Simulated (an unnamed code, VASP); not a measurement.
AlAs: VASP beside the unnamed code

```
As Al
1.0
     0.00000    2.84914    2.84914
     2.84914    0.00000    2.84914
     2.84914    2.84914    0.00000
As Al
1 1
Direct
  0.25000 0.25000 0.25000
  0.00000 0.00000 0.00000
```

Change from the starting cell: volume scaled by 1.02.

Alike in both runs: task single point; functional revPBE; dispersion D4; k mesh 8 × 8 × 8; occupations fermi-dirac, width 0.1 eV; no spin polarisation.

|  | VASP | unnamed code |
| --- | --- | --- |
| version | VASP 6.6.1 | unnamed code |
| potentials or method | VASP PAW PBE potentials, release 64 (As, Al), cutoff 500 eV | all-electron LAPW, scalar-relativistic |

|  | VASP | unnamed code | unnamed code less VASP |
| --- | --- | --- | --- |
| gap on the k mesh at the Fermi level (eV) | 1.53 | 1.53 | +0.006 |
| least direct gap on the mesh (eV) | 2.00 | 2.00 | -0.005 |
| pressure (GPa) | -2.0 | -2.1 | -0.12 |

VASP's potentials were made for PBE, not for revPBE. The unnamed code ran all-electron here, and VASP with PAW potentials.

How long it took:

|  | VASP | unnamed code |
| --- | --- | --- |
| wall time | not given | 9.9 s |
| run on | 1 core | 1 thread |
| processor | Intel Xeon 8259CL | Intel Xeon at 2.7 GHz |
| launch command | `mpirun -np 1 vasp_std > vasp.out` | `dft run input.yaml --threads 1 --pin off --max-ram 3072MiB --backend cpu --events-out ev --progress --plain --runs-dir out` |

Each time is that of a single run on a shared host, so it is rough. A run may also have computed things that aren't shown. The unnamed code was a development build.
